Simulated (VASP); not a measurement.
# Cr (Im-3m) in VASP: notebook

The runs below take Cr through single point, relaxation of cell and atoms, with PBE.

Program: VASP 6.6.1. These are calculated values, not measurements. Logs are shortened: lines on timing, memory, paths and dates and some standing lists are left out, and cuts for length are marked.

## Step 1: The cell of the first run

It takes space group Im-3m (No. 229, cubic). The conventional cell has a = 2.849 Å, b = 2.849 Å, c = 2.849 Å, α = 90.00°, β = 90.00°, γ = 90.00°. Cr (site symmetry m-3m) has 14 Cr at 2.47 to 2.85 Å within 3.3 Å.

## Step 2: Single point, PBE

INCAR reads:

```
  ALGO = Normal
  EDIFF = 1E-6
  ENCUT = 500
  GGA = PE
  GGA_COMPAT = False
  ISIF = 2
  ISMEAR = -1
  LASPH = True
  LCHARG = True
  LELF = True
  LREAL = False
  LVHAR = True
  LWAVE = False
  NBANDS = 12
  NELM = 120
  PREC = Accurate
  SIGMA = 0.1
```

KPOINTS reads:

```
k-points
0
Gamma
  8 8 8
```

POSCAR reads:

```
Cr
1.0
   -1.4243177285      1.4243177285      1.4243177285
    1.4243177285     -1.4243177285      1.4243177285
    1.4243177285      1.4243177285     -1.4243177285
Cr
1
Direct
    0.0000000000      0.0000000000      0.0000000000
```

Potentials or basis: VASP PAW PBE potentials, release 64 (Cr_pv).

Run with:

```sh
> cat potpaw_PBE.64/Cr_pv/POTCAR > POTCAR
> mpirun -np 1 vasp_std > vasp.out
```

OUTCAR:

```text
EDIFF = 1E-6
   ENCUT = 500
   GGA = PE
   ISIF = 2
   ISMEAR = -1
   LASPH = True
   LREAL = False
   NELM = 120
   PREC = Accurate

 ion  position               nearest neighbor table
   1  0.000  0.000  0.000-

  LATTYP: Found a body centered cubic cell.
 ALAT       =     2.8486354570

  Lattice vectors:

 A1 = (  -1.4243177285,   1.4243177285,   1.4243177285)
 A2 = (   1.4243177285,  -1.4243177285,   1.4243177285)
 A3 = (   1.4243177285,   1.4243177285,  -1.4243177285)

Analysis of symmetry for initial positions (statically):
=====================================================================
 Subroutine PRICEL returns:
 Original cell was already a primitive cell.

 Routine SETGRP: Setting up the symmetry group for a
 body centered cubic supercell.

 Subroutine GETGRP returns: Found 48 space group operations
 (whereof 48 operations were pure point group operations)
 out of a pool of 48 trial point group operations.

The static configuration has the point symmetry O_h .

Analysis of symmetry for dynamics (positions and initial velocities):
=====================================================================
 Subroutine PRICEL returns:
 Original cell was already a primitive cell.

 Routine SETGRP: Setting up the symmetry group for a
 body centered cubic supercell.

 Subroutine GETGRP returns: Found 48 space group operations
 (whereof 48 operations were pure point group operations)
 out of a pool of 48 trial point group operations.

The dynamic configuration has the point symmetry O_h .

 Subroutine INISYM returns: Found 48 space group operations
 (whereof 48 operations are pure point group operations),
 and found     1 'primitive' translations

----------------------------------------------------------------------------------------

                                     Primitive cell

  volume of cell :      11.5579

  direct lattice vectors                    reciprocal lattice vectors
    -1.424317728  1.424317728  1.424317728     0.000000000  0.351045269  0.351045269
     1.424317728 -1.424317728  1.424317728     0.351045269  0.000000000  0.351045269
     1.424317728  1.424317728 -1.424317728     0.351045269  0.351045269  0.000000000

  length of vectors
     2.466990672  2.466990672  2.466990672     0.496452980  0.496452980  0.496452980

  position of ions in fractional coordinates (direct lattice)
     0.000000000  0.000000000  0.000000000

  ion indices of the primitive-cell ions
   primitive index   ion index
                 1           1

----------------------------------------------------------------------------------------

 KPOINTS: k-points

Automatic generation of k-mesh.
 Grid dimensions read from file:
 generate k-points for:    8    8    8

 Generating k-lattice:

  Cartesian coordinates                     Fractional coordinates (reciprocal lattice)
     0.000000000  0.043880659  0.043880659     0.125000000  0.000000000  0.000000000
     0.043880659  0.000000000  0.043880659     0.000000000  0.125000000  0.000000000
     0.043880659  0.043880659  0.000000000     0.000000000  0.000000000  0.125000000

  Length of vectors
     0.062056623  0.062056623  0.062056623

  Shift w.r.t. Gamma in fractional coordinates (k-lattice)
     0.000000000  0.000000000  0.000000000

 Subroutine IBZKPT returns following result:
 ===========================================

 Found     29 irreducible k-points:

 Following reciprocal coordinates:
            Coordinates               Weight
  0.000000  0.000000  0.000000      1.000000
  0.125000  0.000000  0.000000     12.000000
  0.250000  0.000000  0.000000     12.000000
  0.375000  0.000000  0.000000     12.000000
  0.500000  0.000000  0.000000      6.000000
  0.125000  0.125000  0.000000     24.000000
[... 16 lines left out ...]
 -0.250000  0.250000  0.250000      6.000000
 -0.375000  0.375000  0.250000     24.000000
 [... further k-points ...]
   k-points           NKPTS =     29   k-points in BZ     NKDIM =     29   number of bands    NBANDS=     12
   number of dos      NEDOS =    301   number of ions     NIONS =      1
   total plane-waves  NPLWV =   5832
   dimension x,y,z NGX =    18 NGY =   18 NGZ =   18
   dimension x,y,z NGXF=    36 NGYF=   36 NGZF=   36
   ions per type =               1
   NGX,Y,Z   is equivalent  to a cutoff of  12.13, 12.13, 12.13 a.u.
   NGXF,Y,Z  is equivalent  to a cutoff of  24.26, 24.26, 24.26 a.u.
 SYSTEM =  unknown system
   PREC   = accura    normal or accurate (medium, high low for compatibility)
   ISTART =      0    job   : 0-new  1-cont  2-samecut
   ICHARG =      2    charge: 1-file 2-atom 10-const
   ISPIN  =      1    spin polarized calculation?
   LNONCOLLINEAR =      F non collinear calculations
   LSORBIT =      F    spin-orbit coupling
   LASPH  =      T    aspherical Exc in radial PAW
   ENCUT  =  500.0 eV  36.75 Ry    6.06 a.u.   4.50  4.50  4.50*2*pi/ulx,y,z
   NELM   =    120;   NELMIN=  2; NELMDL= -5     # of ELM steps
   EDIFF  = 0.1E-05   stopping-criterion for ELM
   LREAL  =      F    real-space projection
   EDIFFG = 0.1E-04   stopping-criterion for IOM
   NSW    =      0    number of steps for IOM
   IBRION =     -1    ionic relax: 0-MD 1-quasi-New 2-CG
   NFREE  =      0    steps in history (QN), initial steepest desc. (CG)
   ISIF   =      2    stress and relaxation
   ISYM   =      2    0-nonsym 1-usesym 2-fastsym
   POTIM  = 0.5000    time-step for ionic-motion
   TEBEG  =    0.0;   TEEND  =   0.0 temperature during run
   PSTRESS=    0.0 pullay stress
   NELECT =      12.0000    total number of electrons
   NUPDOWN=      -1.0000    fix difference up-down
   EMIN   =  10.00;   EMAX   =-10.00  energy-range for DOS
   EFERMI =   0.00;   METHOD = LEGACY
   ISMEAR =    -1;   SIGMA  =   0.10  broadening in eV -4-tet -1-fermi 0-gaus
   EFERMI_NEDOS =   21; number of points for ismear=-14 and -15
   IALGO  =     38    algorithm
   IMIX   =      4    mixing-type and parameters
     AMIX     =   0.40;   BMIX     =  1.00
     AMIX_MAG =   1.60;   BMIX_MAG =  1.00
  volume/ion in A,a.u.               =      11.56        78.00
  Fermi-wavevector in a.u.,A,eV,Ry     =   1.657709  3.132616 37.388811  2.748000
  Thomas-Fermi vector in A             =   2.745415
   LORBIT       =      0    0 simple, 1 ext, 2 COOP (PROOUT), +10 PAW based schemes
   GGA     = PE    functional components
   LHFCALC =     F    Hartree Fock is set to
   AEXX    =    0.0000 exact exchange contribution
   IVDW    =     0    specifies the selected vdW correction
   LEPSILON=     F    determine dielectric tensor
   LRPA    =     F    only Hartree local field effects (RPA)
 non-spin polarized calculation
  energy-cutoff  :      500.00
  volume of cell :       11.56
 maximum number of plane-waves:       321
 NGX is ok and might be reduce to    18

 number of electron      11.9999993 magnetization

 Free energy of the ion-electron system (eV)
  ---------------------------------------------------
  ext. energy  EPLUGINS =         0.00000000
  ---------------------------------------------------
  free energy    TOTEN  =        -9.52052520 eV

  energy without entropy =       -9.49980835  energy(sigma->0) =       -9.51016677

 E-fermi :  10.8230     XC(G=0): -13.6732

 val. band max:       10.6269065160   @ k =   0.3750   0.0000   0.0000
 cond. band min:      10.9572434014   @ k =  -0.2500   0.2500   0.1250
 fundamental gap:      0.3303368854
 Fermi energy:        10.8230242815

 k-point     1 :       0.0000    0.0000    0.0000
  band No.  band energies     occupation
      1     -31.7879      2.00000
      2     -31.7879      2.00000
      3     -31.7879      2.00000
      4       3.1084      2.00000
      5      10.0358      1.99924
      6      10.0358      1.99924
      7      10.0358      1.99924
      8      12.0864      0.00001
      9      12.0864      0.00001
     10      18.0347      0.00000
     11      33.2627      0.00000
     12      33.2627      0.00000

 k-point     2 :       0.1250    0.0000    0.0000
  band No.  band energies     occupation
      1     -31.9268      2.00000
      2     -31.8306      2.00000
      3     -31.7886      2.00000
      4       3.7760      2.00000
      5       9.7848      1.99994
      6       9.9692      1.99961
      7      10.4899      1.93099
      8      11.8508      0.00007
      9      12.1076      0.00001
     10      18.0346      0.00000
     11      31.7107      0.00000
     12      32.9018      0.00000

 k-point     3 :       0.2500    0.0000    0.0000
  band No.  band energies     occupation
      1     -32.2546      2.00000
      2     -31.9328      2.00000
      3     -31.7907      2.00000
      4       5.4110      2.00000
      5       9.2181      2.00000
      6       9.7251      1.99997
      7      11.6906      0.00034
      8      11.7583      0.00017
      9      12.1965      0.00000
     10      18.0340      0.00000
     11      27.7772      0.00000
     12      30.9702      0.00000
[... 286 lines left out ...]
 k-point    23 :      -0.2500    0.2500    0.2500
  band No.  band energies     occupation
      1     -32.2729      2.00000
      2     -32.0913      2.00000
      3     -32.0913      2.00000
      4       7.0034      2.00000
      5       9.1477      2.00000
      6      10.5399      1.88867
      7      10.5399      1.88867
      8      11.6201      0.00069
      9      13.4855      0.00000
     10      18.0341      0.00000
     11      28.9848      0.00000
     12      29.4580      0.00000

 k-point    24 :      -0.3750    0.3750    0.2500
  band No.  band energies     occupation
      1     -32.4620      2.00000
      2     -32.2015      2.00000
      3     -32.1190      2.00000
      4       7.5762      2.00000
      5       8.2391      2.00000
      6      10.5530      1.87404
      7      11.1733      0.05847
      8      12.8277      0.00000
      9      15.2539      0.00000
     10      18.0341      0.00000
     11      24.4044      0.00000
     12      27.0399      0.00000

 [... further k-points ...]
[... 5 lines left out ...]
  --------------------------------------------------------------------------------------
  -------------------------------------------------------------------------------------
  Total       -0.0112130     -0.0112130     -0.0112130      0.0000000      0.0000000      0.0000000
  in kB       -1.5543667     -1.5543667     -1.5543667      0.0000000      0.0000000      0.0000000
  external PRESSURE =      -1.5543667 kB  Pullay stress =       0.0000000 kB

 VOLUME and BASIS-vectors are now :
 -----------------------------------------------------------------------------
  energy-cutoff  :      500.00
  volume of cell :       11.56
      direct lattice vectors                 reciprocal lattice vectors
    -1.424317728  1.424317728  1.424317728     0.000000000  0.351045269  0.351045269
     1.424317728 -1.424317728  1.424317728     0.351045269  0.000000000  0.351045269
     1.424317728  1.424317728 -1.424317728     0.351045269  0.351045269  0.000000000

 POSITION                                       TOTAL-FORCE (eV/Angst)
 -----------------------------------------------------------------------------------
      0.00000      0.00000      0.00000         0.000000     -0.000000     -0.000000
 -----------------------------------------------------------------------------------
    total drift:                                0.000000     -0.000000      0.000000

  FREE ENERGIE OF THE ION-ELECTRON SYSTEM (eV)
  ---------------------------------------------------
  free  energy   TOTEN  =        -9.5205251963 eV

  energy  without entropy=       -9.4998083453  energy(sigma->0) =       -9.51016677
```

Run time: 9.5 s. Hardware: 1 thread of AMD EPYC 7R13, shared host; peak memory 0.09 GiB.

What came out:

- Free energy: -9.5205 eV
- Pressure: -0.2 GPa
- Band gap on the k mesh: zero (band 6 reaches 13.38 eV, above the bottom of band 7 at 10.04 eV)

Caveat: the k points lie up to 0.39 Å⁻¹ apart; the run has no spin polarisation.

## Step 3: Single point, PBE, collinear spin, antiferromagnetic start

This run uses another cell than the first one: it holds 2 atoms, not 1.

INCAR reads:

```
SYSTEM = Cr
PREC = Accurate
ENCUT = 520
EDIFF = 1E-6
ISMEAR = -1
SIGMA = 0.05
LREAL = .False.
LASPH = .True.
NELM = 150
ALGO = Normal
ISIF = 2
LWAVE = .False.
LCHARG = .False.
ISPIN = 2
MAGMOM = 1.5 -1.5
LORBIT = 11
LMAXMIX = 4
GGA = PE
NBANDS = 23
```

KPOINTS reads:

```
Automatic mesh
0
Gamma
  11 11 11
  0 0 0
```

POSCAR reads:

```
Cr
1.0
    2.8652961636      0.0000000000      0.0000000000
    0.0000000000      2.8652961636      0.0000000000
    0.0000000000      0.0000000000      2.8652961636
Cr
2
Direct
    0.0000000000      0.0000000000      0.0000000000
    0.5000000000      0.5000000000      0.5000000000
```

Potentials or basis: VASP PAW PBE potentials, release 64 (Cr_pv).

Run with:

```sh
> cat potpaw_PBE.64/Cr_pv/POTCAR > POTCAR
> mpirun -np 1 vasp_std > vasp.out
```

Run time: 47 s. Hardware: 1 thread of Intel Xeon Platinum 8259CL at 2.50GHz (Skylake/Cascade Lake), shared host; peak memory 0.17 GiB.

It converged, with:

```
Free energy                                           : -19.0673 eV
Pressure                                              : -0.1 GPa
Band gap on the k mesh                                : zero (filled and empty bands overlap)
Net moment                                            : 0.00 μB per cell
Site moments                                          : Cr +1.10, -1.10 μB
Valence electrons inside the program's atomic spheres : Cr 11.02
```

Levels at points of the mesh, in eV from the Fermi level:
Spin up:
| k point | band 8 | band 9 | band 10 | band 11 | band 12 | band 13 | band 14 | band 15 | band 16 | band 17 |
| --- | --- | --- | --- | --- | --- | --- | --- | --- | --- | --- |
| (0.00, 0.00, 0.00) | -4.14 | -4.14 | -0.86 | -0.86 | -0.86 | 1.26 | 1.26 | 2.62 | 2.62 | 2.62 |
Spin down:
| k point | band 9 | band 10 | band 11 | band 12 | band 13 | band 14 | band 15 | band 16 |
| --- | --- | --- | --- | --- | --- | --- | --- | --- |
| (0.00, 0.00, 0.00) | -4.14 | -0.86 | -0.86 | -0.86 | 1.26 | 1.26 | 2.62 | 2.62 |

(Part 1 of 2 ends here.)
